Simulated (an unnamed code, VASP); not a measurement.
# Sc3Al: VASP beside the unnamed code

File INCAR:

```
ALGO = Fast
EDIFF = 1E-6
ENCUT = 520
GGA = PS
ISIF = 2
ISMEAR = 0
LASPH = True
LCHARG = True
LELF = True
LREAL = False
LVHAR = True
LWAVE = False
NBANDS = 26
NELM = 60
PREC = Accurate
SIGMA = 0.15
```

KPOINTS

```
k-points
0
Gamma
  12 12 12
```

POSCAR

```
Sc3Al
1.0
    5.0503319131      0.0000000000      0.0000000000
    0.0000000000      5.0503319131      0.0000000000
    0.0000000000      0.0000000000      3.2827157435
Sc Al
3 1
Direct
    0.5000000000      0.0000000000      0.5000000000
    0.0000000000      0.5000000000      0.5000000000
    0.5000000000      0.5000000000      0.0000000000
    0.0000000000      0.0000000000      0.0000000000
```

Input for the unnamed code:

```yaml
crystal:
  lattice:
    - [5.0503319131, 0.0, 0.0]
    - [0.0, 5.0503319131, 0.0]
    - [0.0, 0.0, 3.2827157435]
  atoms:
    - { symbol: Sc, position: [0.5, 0.0, 0.5] }
    - { symbol: Sc, position: [0.0, 0.5, 0.5] }
    - { symbol: Sc, position: [0.5, 0.5, 0.0] }
    - { symbol: Al, position: [0.0, 0.0, 0.0] }
basis:
  ecutwfc: 420
kpoints:
  mp_grid: { grid: [12, 12, 12] }
hamiltonian:
  xc: pbesol
scf:
  occupations: { method: gaussian, width: 0.15 }
output:
  forces: true
  stress: true
  eigenvalues: true
```

Alike in both runs: task single point; functional PBEsol; k mesh 12 × 12 × 12; occupations gaussian, width 0.15 eV; no spin polarisation.

|  | VASP | unnamed code |
| --- | --- | --- |
| version | VASP 6.6.1 | unnamed code |
| potentials or method | VASP PAW PBE potentials, release 64 (Sc_sv, Al) | scalar-relativistic, plane waves, PAW |
| plane-wave cutoff (eV) | 520 | 420 |
| valence electrons in the cell | 36 | 36 |

|  | VASP | unnamed code | unnamed code less VASP |
| --- | --- | --- | --- |
| gap on the k mesh at the Fermi level (eV) | none | none | - |
| pressure (GPa) | 1.1 | 1.1 | -0.06 |
| traceless stress, the component that is largest in VASP (GPa) | 3.56 | 3.58 | +0.025 |

VASP's potentials were made for PBE, not for PBEsol. A gap of «none» marks a metal or a gap that the smearing closes. The functional is the same, so the differences come from potentials, cutoffs and numerics.

How long it took:

- unnamed code: 18 s of wall time on 1 thread of an Intel Xeon at 2.7 GHz, started by `dft run input.yaml --threads 1 --pin off --max-ram 2560MiB --backend cpu --events-out ev --progress --plain --runs-dir out`.

Each run was timed once on a shared host, so it is rough. A time includes anything else that the run computed. The unnamed code was a development build.
